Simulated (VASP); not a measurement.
# TeRu (F-43m) in VASP: single point with r2SCAN

Aim: the single point of TeRu with r2SCAN.

All numbers are computed with VASP 6.6.1; they aren't measurements. Logs are shortened: lines on timing, memory, paths and dates and some standing lists are left out, and cuts for length are marked.

## (1) The cell of the first run

The structure is cubic, space group F-43m (No. 216). Conventional cell: a = 5.894 Å, b = 5.894 Å, c = 5.894 Å, α = 90.00°, β = 90.00°, γ = 90.00°. Ru (site symmetry -43m) has 4 Te at 2.55 Å within 3.4 Å. Within 3.4 Å of Te (site symmetry -43m) lie 4 Ru at 2.55 Å.

## (2) Single point, r2SCAN

Input file POSCAR:

```
TeRu
1.0
    0.0000000000      2.9469341878      2.9469341878
    2.9469341878      0.0000000000      2.9469341878
    2.9469341878      2.9469341878      0.0000000000
Ru Te
1 1
Direct
    0.0000000000      0.0000000000      0.0000000000
    0.2500000000      0.2500000000      0.2500000000
```

Input file INCAR.step1:

```
PREC = Accurate
ENCUT = 550
ISMEAR = 0
SIGMA = 0.05
LREAL = False
LASPH = True
NELM = 120
NBANDS = 17
GGA = PE
ALGO = Normal
EDIFF = 1E-5
LWAVE = True
LCHARG = False
GGA_COMPAT = False
```

Input file INCAR.step2:

```
PREC = Accurate
ENCUT = 550
EDIFF = 1E-6
ISMEAR = 0
SIGMA = 0.05
LREAL = False
LASPH = True
NELM = 120
ALGO = Normal
ISIF = 2
LWAVE = False
LCHARG = False
METAGGA = R2SCAN
LMIXTAU = True
NBANDS = 17
ISTART = 1
GGA_COMPAT = False
```

Input file KPOINTS:

```
regular mesh
0
Gamma
  10 10 10
```

Potentials or basis: VASP PAW PBE potentials, release 64 (Ru_pv, Te).

Launch:

```
> cat potpaw_PBE.64/Ru_pv/POTCAR potpaw_PBE.64/Te/POTCAR > POTCAR
> cp INCAR.step1 INCAR
> mpirun -np 1 vasp_std > vasp.out
> cp INCAR.step2 INCAR
> mpirun -np 1 vasp_std > vasp.out
```

OUTCAR:

```text
PREC = Accurate
   ENCUT = 550
   EDIFF = 1E-6
   ISMEAR = 0
   LREAL = False
   LASPH = True
   NELM = 120
   ISIF = 2
   METAGGA = R2SCAN
   ISTART = 1

 ion  position               nearest neighbor table
   1  0.000  0.000  0.000-   2 2.55   2 2.55   2 2.55   2 2.55
   2  0.250  0.250  0.250-   1 2.55   1 2.55   1 2.55   1 2.55

  LATTYP: Found a face centered cubic cell.
 ALAT       =     5.8938683756

  Lattice vectors:

 A1 = (   0.0000000000,   2.9469341878,   2.9469341878)
 A2 = (   2.9469341878,   0.0000000000,   2.9469341878)
 A3 = (   2.9469341878,   2.9469341878,   0.0000000000)

Analysis of symmetry for initial positions (statically):
=====================================================================
 Subroutine PRICEL returns:
 Original cell was already a primitive cell.

 Routine SETGRP: Setting up the symmetry group for a
 face centered cubic supercell.

 Subroutine GETGRP returns: Found 24 space group operations
 (whereof 24 operations were pure point group operations)
 out of a pool of 48 trial point group operations.

The static configuration has the point symmetry T_d .

Analysis of symmetry for dynamics (positions and initial velocities):
=====================================================================
 Subroutine PRICEL returns:
 Original cell was already a primitive cell.

 Routine SETGRP: Setting up the symmetry group for a
 face centered cubic supercell.

 Subroutine GETGRP returns: Found 24 space group operations
 (whereof 24 operations were pure point group operations)
 out of a pool of 48 trial point group operations.

The dynamic configuration has the point symmetry T_d .

 Subroutine INISYM returns: Found 24 space group operations
 (whereof 24 operations are pure point group operations),
 and found     1 'primitive' translations

----------------------------------------------------------------------------------------

                                     Primitive cell

  volume of cell :      51.1848

  direct lattice vectors                    reciprocal lattice vectors
     0.000000000  2.946934188  2.946934188    -0.169667854  0.169667854  0.169667854
     2.946934188  0.000000000  2.946934188     0.169667854 -0.169667854  0.169667854
     2.946934188  2.946934188  0.000000000     0.169667854  0.169667854 -0.169667854

  length of vectors
     4.167594296  4.167594296  4.167594296     0.293873344  0.293873344  0.293873344

  position of ions in fractional coordinates (direct lattice)
     0.000000000  0.000000000  0.000000000
     0.250000000  0.250000000  0.250000000

  ion indices of the primitive-cell ions
   primitive index   ion index
                 1           1
                 2           2

----------------------------------------------------------------------------------------

 KPOINTS: regular mesh

Automatic generation of k-mesh.
 Grid dimensions read from file:
 generate k-points for:   10   10   10

 Generating k-lattice:

  Cartesian coordinates                     Fractional coordinates (reciprocal lattice)
    -0.016966785  0.016966785  0.016966785     0.100000000  0.000000000  0.000000000
     0.016966785 -0.016966785  0.016966785     0.000000000  0.100000000  0.000000000
     0.016966785  0.016966785 -0.016966785     0.000000000  0.000000000  0.100000000

  Length of vectors
     0.029387334  0.029387334  0.029387334

  Shift w.r.t. Gamma in fractional coordinates (k-lattice)
     0.000000000  0.000000000  0.000000000

 Subroutine IBZKPT returns following result:
 ===========================================

 Found     47 irreducible k-points:

 Following reciprocal coordinates:
            Coordinates               Weight
  0.000000  0.000000  0.000000      1.000000
  0.100000  0.000000  0.000000      8.000000
  0.200000  0.000000  0.000000      8.000000
  0.300000  0.000000  0.000000      8.000000
  0.400000  0.000000  0.000000      8.000000
  0.500000  0.000000  0.000000      4.000000
[... 16 lines left out ...]
  0.300000  0.300000  0.000000      6.000000
  0.400000  0.300000  0.000000     24.000000
 [... further k-points ...]
   k-points           NKPTS =     47   k-points in BZ     NKDIM =     47   number of bands    NBANDS=     17
   number of dos      NEDOS =    301   number of ions     NIONS =      2
   total plane-waves  NPLWV =  32768
   dimension x,y,z NGX =    32 NGY =   32 NGZ =   32
   dimension x,y,z NGXF=    64 NGYF=   64 NGZF=   64
   ions per type =               1   1
   NGX,Y,Z   is equivalent  to a cutoff of  12.76, 12.76, 12.76 a.u.
   NGXF,Y,Z  is equivalent  to a cutoff of  25.53, 25.53, 25.53 a.u.
 SYSTEM =  unknown system
   PREC   = accura    normal or accurate (medium, high low for compatibility)
   ISTART =      1    job   : 0-new  1-cont  2-samecut
   ICHARG =      0    charge: 1-file 2-atom 10-const
   ISPIN  =      1    spin polarized calculation?
   LNONCOLLINEAR =      F non collinear calculations
   LSORBIT =      F    spin-orbit coupling
   LASPH  =      T    aspherical Exc in radial PAW
   ENCUT  =  550.0 eV  40.42 Ry    6.36 a.u.   7.97  7.97  7.97*2*pi/ulx,y,z
   NELM   =    120;   NELMIN=  2; NELMDL=  0     # of ELM steps
   EDIFF  = 0.1E-05   stopping-criterion for ELM
   LREAL  =      F    real-space projection
[... 7 lines left out ...]
   TEBEG  =    0.0;   TEEND  =   0.0 temperature during run
   PSTRESS=    0.0 pullay stress
   NELECT =      20.0000    total number of electrons
   NUPDOWN=      -1.0000    fix difference up-down
   EMIN   =  10.00;   EMAX   =-10.00  energy-range for DOS
   EFERMI =   0.00;   METHOD = LEGACY
   ISMEAR =     0;   SIGMA  =   0.05  broadening in eV -4-tet -1-fermi 0-gaus
   EFERMI_NEDOS =   21; number of points for ismear=-14 and -15
   IALGO  =     38    algorithm
   IMIX   =      4    mixing-type and parameters
     AMIX     =   0.40;   BMIX     =  1.00
     AMIX_MAG =   1.60;   BMIX_MAG =  1.00
  volume/ion in A,a.u.               =      25.59       172.71
  Fermi-wavevector in a.u.,A,eV,Ry     =   1.196844  2.261708 19.489485  1.432437
  Thomas-Fermi vector in A             =   2.332774
   LORBIT       =      0    0 simple, 1 ext, 2 COOP (PROOUT), +10 PAW based schemes
   METAGGA = R2SCAN    functional components
   LHFCALC =     F    Hartree Fock is set to
   AEXX    =    0.0000 exact exchange contribution
   IVDW    =     0    specifies the selected vdW correction
   LEPSILON=     F    determine dielectric tensor
   LRPA    =     F    only Hartree local field effects (RPA)
 non-spin polarized calculation
 Gauss-broadening in eV      SIGMA  =   0.05
  energy-cutoff  :      550.00
  volume of cell :       51.18
 maximum number of plane-waves:      1524
   NGX = 15   NGY = 15   NGZ = 15

 number of electron      19.9999995 magnetization

 Free energy of the ion-electron system (eV)
  ---------------------------------------------------
  ext. energy  EPLUGINS =         0.00000000
  ---------------------------------------------------
  free energy    TOTEN  =       -50.27550276 eV

  energy without entropy =      -50.27349122  energy(sigma->0) =      -50.27449699

 E-fermi :   6.8749     XC(G=0): -10.6972

 val. band max:        6.8180362611   @ k =   0.5000   0.4000   0.0000
 cond. band min:       6.8917212600   @ k =   0.4000   0.4000   0.0000
 fundamental gap:      0.0736849990
 Fermi energy:         6.8749417108

 k-point     1 :       0.0000    0.0000    0.0000
  band No.  band energies     occupation
      1     -36.7105      2.00000
      2     -36.7105      2.00000
      3     -36.7105      2.00000
      4      -6.3817      2.00000
      5       2.4150      2.00000
      6       2.4150      2.00000
[... 9 lines left out ...]
     16      13.5612      0.00000
     17      17.0033      0.00000

 k-point     2 :       0.1000    0.0000    0.0000
  band No.  band energies     occupation
      1     -36.7120      2.00000
      2     -36.7107      2.00000
      3     -36.7107      2.00000
      4      -6.3055      2.00000
      5       2.3063      2.00000
      6       2.4511      2.00000
[... 9 lines left out ...]
     16      13.7706      0.00000
     17      17.0263      0.00000

 k-point     3 :       0.2000    0.0000    0.0000
  band No.  band energies     occupation
      1     -36.7159      2.00000
      2     -36.7113      2.00000
      3     -36.7113      2.00000
      4      -6.0973      2.00000
      5       2.0476      2.00000
      6       2.5406      2.00000
[... 9 lines left out ...]
     16      14.2007      0.00000
     17      17.0957      0.00000

 k-point     4 :       0.3000    0.0000    0.0000
  band No.  band energies     occupation
      1     -36.7209      2.00000
      2     -36.7121      2.00000
      3     -36.7121      2.00000
      4      -5.8200      2.00000
      5       1.7707      2.00000
      6       2.6371      2.00000
[... 9 lines left out ...]
     16      14.6049      0.00000
     17      17.0044      0.00000

 k-point     5 :       0.4000    0.0000    0.0000
  band No.  band energies     occupation
      1     -36.7249      2.00000
      2     -36.7128      2.00000
      3     -36.7128      2.00000
      4      -5.5762      2.00000
      5       1.5767      2.00000
      6       2.6996      2.00000
[... 9 lines left out ...]
     16      15.4682      0.00000
     17      17.0051      0.00000

 k-point     6 :       0.5000    0.0000    0.0000
  band No.  band energies     occupation
      1     -36.7264      2.00000
      2     -36.7130      2.00000
      3     -36.7130      2.00000
      4      -5.4777      2.00000
      5       1.5095      2.00000
      6       2.7190      2.00000
[... 9 lines left out ...]
     16      15.7740      0.00000
     17      17.0057      0.00000

 k-point     7 :       0.1000    0.1000    0.0000
  band No.  band energies     occupation
      1     -36.7120      2.00000
      2     -36.7110      2.00000
      3     -36.7110      2.00000
      4      -6.2801      2.00000
      5       2.2576      2.00000
      6       2.4725      2.00000
[... 9 lines left out ...]
     16      14.1052      0.00000
     17      17.0212      0.00000

 k-point     8 :       0.2000    0.1000    0.0000
  band No.  band energies     occupation
      1     -36.7150      2.00000
      2     -36.7117      2.00000
      3     -36.7115      2.00000
      4      -6.1155      2.00000
      5       2.0553      2.00000
      6       2.5419      2.00000
[... 9 lines left out ...]
     16      14.6039      0.00000
     17      16.8165      0.00000
[... 203 lines left out ...]
      1     -36.7251      2.00000
      2     -36.7156      2.00000
      3     -36.7142      2.00000
      4      -5.3782      2.00000
      5       1.6514      2.00000
      6       2.5868      2.00000
[... 9 lines left out ...]
     16      15.9297      0.00000
     17      17.0063      0.00000

 k-point    20 :      -0.4000    0.2000    0.0000
  band No.  band energies     occupation
      1     -36.7253      2.00000
      2     -36.7162      2.00000
      3     -36.7138      2.00000
      4      -5.3567      2.00000
      5       1.7838      2.00000
      6       2.4272      2.00000
[... 9 lines left out ...]
     16      16.8038      0.00000
     17      17.0079      0.00000

 k-point    21 :      -0.3000    0.2000    0.0000
  band No.  band energies     occupation
      1     -36.7235      2.00000
      2     -36.7159      2.00000
      3     -36.7130      2.00000
      4      -5.4943      2.00000
      5       1.8295      2.00000
      6       2.4201      2.00000
[... 9 lines left out ...]
     16      15.6945      0.00000
     17      17.7849      0.00000

 k-point    22 :      -0.2000    0.2000    0.0000
  band No.  band energies     occupation
      1     -36.7207      2.00000
      2     -36.7146      2.00000
      3     -36.7121      2.00000
      4      -5.7249      2.00000
      5       1.8393      2.00000
      6       2.5219      2.00000
[... 9 lines left out ...]
     16      14.7327      0.00000
     17      17.1389      0.00000

 k-point    23 :       0.3000    0.3000    0.0000
  band No.  band energies     occupation
      1     -36.7211      2.00000
      2     -36.7143      2.00000
      3     -36.7143      2.00000
      4      -5.6280      2.00000
      5       1.4890      2.00000
      6       2.9190      2.00000
[... 9 lines left out ...]
     16      16.6892      0.00000
     17      16.6892      0.00000

 k-point    24 :       0.4000    0.3000    0.0000
  band No.  band energies     occupation
      1     -36.7236      2.00000
      2     -36.7153      2.00000
      3     -36.7150      2.00000
      4      -5.4334      2.00000
      5       1.3808      2.00000
      6       2.9926      2.00000
[... 9 lines left out ...]
     16      16.9890      0.00000
     17      17.0092      0.00000

 [... further k-points ...]

------------------------ aborting loop because EDIFF is reached ----------------------------------------

  FORCE on cell =-STRESS in cart. coord.  units (eV):
  Direction    XX          YY          ZZ          XY          YZ          ZX
  --------------------------------------------------------------------------------------
  -------------------------------------------------------------------------------------
  Total       -0.7428816     -0.7428816     -0.7428816      0.0000000      0.0000000     -0.0000000
  in kB      -23.2535303    -23.2535303    -23.2535303      0.0000000      0.0000000     -0.0000000
  external PRESSURE =     -23.2535303 kB  Pullay stress =       0.0000000 kB

 VOLUME and BASIS-vectors are now :
 -----------------------------------------------------------------------------
  energy-cutoff  :      550.00
  volume of cell :       51.18
      direct lattice vectors                 reciprocal lattice vectors
     0.000000000  2.946934188  2.946934188    -0.169667854  0.169667854  0.169667854
     2.946934188  0.000000000  2.946934188     0.169667854 -0.169667854  0.169667854
     2.946934188  2.946934188  0.000000000     0.169667854  0.169667854 -0.169667854

 POSITION                                       TOTAL-FORCE (eV/Angst)
 -----------------------------------------------------------------------------------
      0.00000      0.00000      0.00000         0.000000     -0.000000     -0.000000
      1.47347      1.47347      1.47347        -0.000000      0.000000      0.000000
 -----------------------------------------------------------------------------------
    total drift:                               -0.000000     -0.000000     -0.000000

  FREE ENERGIE OF THE ION-ELECTRON SYSTEM (eV)
  ---------------------------------------------------
  free  energy   TOTEN  =       -50.2755027581 eV

  energy  without entropy=      -50.2734912234  energy(sigma->0) =      -50.27449699
```

Wall time 82 s (1 thread of Intel Xeon (Emerald Rapids), shared host); peak memory 0.21 GiB.

Results:

| Item | Value |
| --- | --- |
| Free energy | -50.2755 eV |
| Pressure | -2.3 GPa |
| Band gap on the k mesh | zero (bands 10 and 11 overlap by 3.73 eV) |

Caveat: the PAW data sets were made with another functional, which shifts forces and pressure a little; spin-orbit coupling is left out, which moves the levels of the heavy elements.

The gap in the log of VASP goes by the Fermi energy; the results here count the filled bands.